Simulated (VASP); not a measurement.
# GaN (P6_3mc) in VASP: single point with PBE

Aim: the single point of GaN with PBE.

Program: VASP 6.6.1. These are calculated values, not measurements. Logs are shortened: lines on timing, memory, paths and dates and some standing lists are left out, and cuts for length are marked.

## Step 1: The cell of the first run

It takes space group P6_3mc (No. 186, hexagonal). Conventional cell: a = 3.217 Å, b = 3.217 Å, c = 15.748 Å, α = 90.00°, β = 90.00°, γ = 120.00°. Ga (site symmetry 3m) has 4 N at 1.97 Å within 2.6 Å. Ga (site symmetry 3m) has 4 N at 1.97 Å within 2.6 Å. Within 2.6 Å of Ga (site symmetry 3m) lie 4 N at 1.97 Å. Within 2.6 Å of N (site symmetry 3m) lie 4 Ga at 1.97 Å. Within 2.6 Å of N (site symmetry 3m) lie 4 Ga at 1.97 Å. N (site symmetry 3m) has 4 Ga at 1.97 Å within 2.6 Å.

The cell was generated, and may not be a known phase.

## Step 2: Single point, PBE

Contents of INCAR:

```
ALGO = Normal
EDIFF = 1E-6
ENCUT = 520
GGA = PE
ISIF = 2
ISMEAR = 0
LASPH = T
LCHARG = T
LELF = T
LREAL = F
LVHAR = T
LWAVE = F
NBANDS = 66
NELM = 100
PREC = Accurate
SIGMA = 0.02
```

Contents of KPOINTS:

```
k-points
0
Gamma
  12 12 2
```

Contents of POSCAR:

```
GaN
1.0
    3.2168424777      0.0000000000      0.0000000000
   -1.6084212389      2.7858673057      0.0000000000
    0.0000000000      0.0000000000     15.7475127048
Ga N
6 6
Direct
    0.0000000000      0.0000000000      0.1875310002
    0.0000000000      0.0000000000      0.6875310002
    0.3333333333      0.6666666667      0.5207133667
    0.6666666667      0.3333333333      0.0207133667
    0.3333333333      0.6666666667      0.8539848843
    0.6666666667      0.3333333333      0.3539848843
    0.0000000000      0.0000000000      0.3126455688
    0.0000000000      0.0000000000      0.8126455688
    0.3333333333      0.6666666667      0.9792095268
    0.6666666667      0.3333333333      0.4792095268
    0.3333333333      0.6666666667      0.6459156533
    0.6666666667      0.3333333333      0.1459156533
```

Potentials or basis: VASP PAW PBE potentials, release 64 (Ga_d, N).

The run is started by

```bash
$ cat potpaw_PBE.64/Ga_d/POTCAR potpaw_PBE.64/N/POTCAR > POTCAR
$ mpirun -np 1 vasp_std > vasp.out
```

OUTCAR:

```text
EDIFF = 1E-6
   ENCUT = 520
   GGA = PE
   ISIF = 2
   ISMEAR = 0
   LASPH = T
   LREAL = F
   NELM = 100
   PREC = Accurate

 ion  position               nearest neighbor table
   1  0.000  0.000  0.188-  12 1.97  12 1.97  12 1.97   7 1.97
   2  0.000  0.000  0.688-  11 1.97  11 1.97  11 1.97   8 1.97
   3  0.333  0.667  0.521-  10 1.97  10 1.97  10 1.97  11 1.97
   4  0.667  0.333  0.021-   9 1.97   9 1.97   9 1.97  12 1.97
   5  0.333  0.667  0.854-   8 1.97   8 1.97   8 1.97   9 1.97
   6  0.667  0.333  0.354-   7 1.97   7 1.97   7 1.97  10 1.97
   7  0.000  0.000  0.313-   6 1.97   6 1.97   6 1.97   1 1.97
   8  0.000  0.000  0.813-   5 1.97   5 1.97   5 1.97   2 1.97
   9  0.333  0.667  0.979-   4 1.97   4 1.97   4 1.97   5 1.97
  10  0.667  0.333  0.479-   3 1.97   3 1.97   3 1.97   6 1.97
  11  0.333  0.667  0.646-   2 1.97   2 1.97   2 1.97   3 1.97
  12  0.667  0.333  0.146-   1 1.97   1 1.97   1 1.97   4 1.97

  LATTYP: Found a hexagonal cell.
 ALAT       =     3.2168424777
 C/A-ratio  =     4.8953322440

  Lattice vectors:

 A1 = (   3.2168424777,   0.0000000000,   0.0000000000)
 A2 = (  -1.6084212389,   2.7858673057,   0.0000000000)
 A3 = (   0.0000000000,   0.0000000000,  15.7475127048)

Analysis of symmetry for initial positions (statically):
=====================================================================
 Subroutine PRICEL returns:
 Original cell was already a primitive cell.

 Routine SETGRP: Setting up the symmetry group for a
 hexagonal supercell.

 Subroutine GETGRP returns: Found 12 space group operations
 (whereof  6 operations were pure point group operations)
 out of a pool of 24 trial point group operations.

The static configuration has the point symmetry C_3v.
 The point group associated with its full space group is C_6v.

Analysis of symmetry for dynamics (positions and initial velocities):
=====================================================================
 Subroutine PRICEL returns:
 Original cell was already a primitive cell.

 Routine SETGRP: Setting up the symmetry group for a
 hexagonal supercell.

 Subroutine GETGRP returns: Found 12 space group operations
 (whereof  6 operations were pure point group operations)
 out of a pool of 24 trial point group operations.

The dynamic configuration has the point symmetry C_3v.
 The point group associated with its full space group is C_6v.

 Subroutine INISYM returns: Found 12 space group operations
 (whereof  6 operations are pure point group operations),
 and found     1 'primitive' translations

----------------------------------------------------------------------------------------

                                     Primitive cell

  volume of cell :     141.1244

  direct lattice vectors                    reciprocal lattice vectors
     3.216842478  0.000000000  0.000000000     0.310863838  0.179477321  0.000000000
    -1.608421239  2.785867306  0.000000000     0.000000000  0.358954642  0.000000000
     0.000000000  0.000000000 15.747512705     0.000000000  0.000000000  0.063502092

  length of vectors
     3.216842478  3.216842478 15.747512705     0.358954642  0.358954642  0.063502092

  position of ions in fractional coordinates (direct lattice)
     0.000000000  0.000000000  0.187531000
     0.000000000  0.000000000  0.687531000
     0.333333333  0.666666667  0.520713367
     0.666666667  0.333333333  0.020713367
     0.333333333  0.666666667  0.853984884
     0.666666667  0.333333333  0.353984884
     0.000000000  0.000000000  0.312645569
     0.000000000  0.000000000  0.812645569
     0.333333333  0.666666667  0.979209527
     0.666666667  0.333333333  0.479209527
     0.333333333  0.666666667  0.645915653
     0.666666667  0.333333333  0.145915653

  ion indices of the primitive-cell ions
   primitive index   ion index
                 1           1
                 2           2
                 3           3
                 4           4
                 5           5
                 6           6
                 7           7
                 8           8
                 9           9
                10          10
                11          11
                12          12

----------------------------------------------------------------------------------------

 KPOINTS: k-points

Automatic generation of k-mesh.
 Grid dimensions read from file:
 generate k-points for:   12   12    2

 Generating k-lattice:

  Cartesian coordinates                     Fractional coordinates (reciprocal lattice)
     0.025905320  0.014956443  0.000000000     0.083333333 -0.000000000  0.000000000
     0.000000000  0.029912887  0.000000000     0.000000000  0.083333333  0.000000000
     0.000000000  0.000000000  0.031751046     0.000000000  0.000000000  0.500000000

  Length of vectors
     0.029912887  0.029912887  0.031751046

  Shift w.r.t. Gamma in fractional coordinates (k-lattice)
     0.000000000  0.000000000  0.000000000

 Subroutine IBZKPT returns following result:
 ===========================================

 Found     38 irreducible k-points:

 Following reciprocal coordinates:
            Coordinates               Weight
  0.000000  0.000000  0.000000      1.000000
  0.083333  0.000000  0.000000      6.000000
  0.166667  0.000000  0.000000      6.000000
  0.250000  0.000000  0.000000      6.000000
  0.333333  0.000000  0.000000      6.000000
  0.416667  0.000000  0.000000      6.000000
[... 16 lines left out ...]
  0.250000  0.000000  0.500000      6.000000
  0.333333  0.000000  0.500000      6.000000
 [... further k-points ...]
   k-points           NKPTS =     38   k-points in BZ     NKDIM =     38   number of bands    NBANDS=     66
   number of dos      NEDOS =    301   number of ions     NIONS =     12
   total plane-waves  NPLWV =  69120
   dimension x,y,z NGX =    24 NGY =   24 NGZ =  120
   dimension x,y,z NGXF=    48 NGYF=   48 NGZF=  240
   ions per type =               6   6
   NGX,Y,Z   is equivalent  to a cutoff of  12.40, 12.40, 12.67 a.u.
   NGXF,Y,Z  is equivalent  to a cutoff of  24.81, 24.81, 25.34 a.u.
 SYSTEM =  unknown system
   PREC   = accura    normal or accurate (medium, high low for compatibility)
   ISTART =      0    job   : 0-new  1-cont  2-samecut
   ICHARG =      2    charge: 1-file 2-atom 10-const
   ISPIN  =      1    spin polarized calculation?
   LNONCOLLINEAR =      F non collinear calculations
   LSORBIT =      F    spin-orbit coupling
   LASPH  =      T    aspherical Exc in radial PAW
   ENCUT  =  520.0 eV  38.22 Ry    6.18 a.u.   5.98  5.98 29.28*2*pi/ulx,y,z
   NELM   =    100;   NELMIN=  2; NELMDL= -5     # of ELM steps
   EDIFF  = 0.1E-05   stopping-criterion for ELM
   LREAL  =      F    real-space projection
   EDIFFG = 0.1E-04   stopping-criterion for IOM
   NSW    =      0    number of steps for IOM
   IBRION =     -1    ionic relax: 0-MD 1-quasi-New 2-CG
   NFREE  =      0    steps in history (QN), initial steepest desc. (CG)
   ISIF   =      2    stress and relaxation
   ISYM   =      2    0-nonsym 1-usesym 2-fastsym
   POTIM  = 0.5000    time-step for ionic-motion
   TEBEG  =    0.0;   TEEND  =   0.0 temperature during run
   PSTRESS=    0.0 pullay stress
   NELECT =     108.0000    total number of electrons
   NUPDOWN=      -1.0000    fix difference up-down
   EMIN   =  10.00;   EMAX   =-10.00  energy-range for DOS
   EFERMI =   0.00;   METHOD = LEGACY
   ISMEAR =     0;   SIGMA  =   0.02  broadening in eV -4-tet -1-fermi 0-gaus
   EFERMI_NEDOS =   21; number of points for ismear=-14 and -15
   IALGO  =     38    algorithm
   IMIX   =      4    mixing-type and parameters
     AMIX     =   0.40;   BMIX     =  1.00
     AMIX_MAG =   1.60;   BMIX_MAG =  1.00
  volume/ion in A,a.u.               =      11.76        79.36
  Fermi-wavevector in a.u.,A,eV,Ry     =   1.497437  2.829746 30.508600  2.242319
  Thomas-Fermi vector in A             =   2.609325
   LORBIT       =      0    0 simple, 1 ext, 2 COOP (PROOUT), +10 PAW based schemes
   GGA     = PE    functional components
   LHFCALC =     F    Hartree Fock is set to
   AEXX    =    0.0000 exact exchange contribution
   IVDW    =     0    specifies the selected vdW correction
   LEPSILON=     F    determine dielectric tensor
   LRPA    =     F    only Hartree local field effects (RPA)
 non-spin polarized calculation
 Gauss-broadening in eV      SIGMA  =   0.02
  energy-cutoff  :      520.00
  volume of cell :      141.12
 maximum number of plane-waves:      3846
 NGX is ok and might be reduce to    24

 number of electron     107.9999865 magnetization

 Free energy of the ion-electron system (eV)
  ---------------------------------------------------
  ext. energy  EPLUGINS =         0.00000000
  ---------------------------------------------------
  free energy    TOTEN  =       -72.94439861 eV

  energy without entropy =      -72.94439861  energy(sigma->0) =      -72.94439861

 E-fermi :   5.1305     XC(G=0): -11.5195

 val. band max:        4.9945154058   @ k =   0.0000   0.0000   0.0000
 cond. band min:       6.5940085915   @ k =   0.0000   0.0000   0.0000
 fundamental gap:      1.5994931857
 Fermi energy:         5.1304993915

 k-point     1 :       0.0000    0.0000    0.0000
  band No.  band energies     occupation
      1     -10.7202      2.00000
      2     -10.4619      2.00000
      3     -10.4401      2.00000
      4     -10.0346      2.00000
      5     -10.0175      2.00000
      6      -9.9001      2.00000
[... 58 lines left out ...]
     65      14.1424      0.00000
     66      14.9166      0.00000

 k-point     2 :       0.0833    0.0000    0.0000
  band No.  band energies     occupation
      1     -10.6554      2.00000
      2     -10.4089      2.00000
      3     -10.3873      2.00000
      4     -10.0085      2.00000
      5      -9.9913      2.00000
      6      -9.8835      2.00000
[... 58 lines left out ...]
     65      13.9025      0.00000
     66      14.6027      0.00000

 k-point     3 :       0.1667    0.0000    0.0000
  band No.  band energies     occupation
      1     -10.4805      2.00000
      2     -10.2701      2.00000
      3     -10.2493      2.00000
      4      -9.9438      2.00000
      5      -9.9264      2.00000
      6      -9.8429      2.00000
[... 1438 lines left out ...]
     65      13.4440      0.00000
     66      13.4440      0.00000

 k-point    24 :       0.3333    0.0000    0.5000
  band No.  band energies     occupation
      1     -10.0273      2.00000
      2     -10.0273      2.00000
      3      -9.8696      2.00000
      4      -9.8696      2.00000
      5      -9.7760      2.00000
      6      -9.7760      2.00000
[... 58 lines left out ...]
     65      13.3838      0.00000
     66      13.3838      0.00000

 [... further k-points ...]

------------------------ aborting loop because EDIFF is reached ----------------------------------------

  FORCE on cell =-STRESS in cart. coord.  units (eV):
  Direction    XX          YY          ZZ          XY          YZ          ZX
  --------------------------------------------------------------------------------------
  -------------------------------------------------------------------------------------
  Total        0.0840787      0.0840787      0.1057612     -0.0000000      0.0000000      0.0000000
  in kB        0.9545404      0.9545404      1.2007011     -0.0000000      0.0000000      0.0000000
  external PRESSURE =       1.0365939 kB  Pullay stress =       0.0000000 kB

 VOLUME and BASIS-vectors are now :
 -----------------------------------------------------------------------------
  energy-cutoff  :      520.00
  volume of cell :      141.12
      direct lattice vectors                 reciprocal lattice vectors
     3.216842478  0.000000000  0.000000000     0.310863838  0.179477321  0.000000000
    -1.608421239  2.785867306  0.000000000     0.000000000  0.358954642  0.000000000
     0.000000000  0.000000000 15.747512705     0.000000000  0.000000000  0.063502092

 POSITION                                       TOTAL-FORCE (eV/Angst)
 -----------------------------------------------------------------------------------
      0.00000      0.00000      2.95315         0.000000      0.000000     -0.000355
      0.00000      0.00000     10.82690        -0.000000     -0.000000     -0.000355
     -0.00000      1.85724      8.19994         0.000000      0.000000     -0.001048
      1.60842      0.92862      0.32618        -0.000000      0.000000     -0.001048
     -0.00000      1.85724     13.44814         0.000000      0.000000      0.000324
      1.60842      0.92862      5.57438        -0.000000     -0.000000      0.000324
      0.00000      0.00000      4.92339        -0.000000      0.000000      0.000589
      0.00000      0.00000     12.79715         0.000000     -0.000000      0.000589
     -0.00000      1.85724     15.42011        -0.000000      0.000000      0.000726
      1.60842      0.92862      7.54636         0.000000     -0.000000      0.000726
     -0.00000      1.85724     10.17156         0.000000     -0.000000     -0.000237
      1.60842      0.92862      2.29781        -0.000000      0.000000     -0.000237
 -----------------------------------------------------------------------------------
    total drift:                               -0.000002     -0.000003     -0.002466

  FREE ENERGIE OF THE ION-ELECTRON SYSTEM (eV)
  ---------------------------------------------------
  free  energy   TOTEN  =       -72.9443986057 eV

  energy  without entropy=      -72.9443986057  energy(sigma->0) =      -72.94439861
```

Wall time 11 min (1 thread of Intel Xeon (Emerald Rapids), shared host); peak memory 0.39 GiB.

Results:

| Item | Value |
| --- | --- |
| Free energy | -72.9444 eV |
| Pressure | 0.1 GPa |
| Band gap on the k mesh | 1.60 eV |
